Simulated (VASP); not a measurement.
Here is a VASP 6.6.1 calculation.

INCAR

```
PREC = Accurate
ENCUT = 500
EDIFF = 1E-6
ISMEAR = -1
SIGMA = 0.08
LREAL = F
LASPH = T
NELM = 120
ALGO = Normal
ISIF = 2
LWAVE = F
LCHARG = F
GGA = PS
NBANDS = 11
GGA_COMPAT = F
```

KPOINTS

```
regular mesh
0
Gamma
  18 18 18
```

Contents of POSCAR:

```
Hf
1.0
   -1.4818501553      1.4818501553      1.4818501553
    1.4818501553     -1.4818501553      1.4818501553
    1.4818501553      1.4818501553     -1.4818501553
Hf
1
Direct
    0.0000000000      0.0000000000      0.0000000000
```

Potentials or basis: VASP PAW PBE potentials, release 64 (Hf_pv).

The run is started by

```bash
$ cat potpaw_PBE.64/Hf_pv/POTCAR > POTCAR
$ mpirun -np 1 vasp_std > vasp.out
```

**Question.** Estimate the band gap on the k mesh.

**Answer.** Zero (bands 5 and 6 overlap by 2.76 eV).

**Question.** What does it give for the pressure?

**Answer.** 119.2 GPa.

Caveat: the cell stands under pressure; the PAW data sets were made with another functional, which shifts forces and pressure a little; spin-orbit coupling is left out, which moves the levels of the heavy elements.

Timing: the PBEsol single point behind this took 20 s of wall time on one MPI rank of Intel Xeon 8481C. The host was shared, so the time is rough.
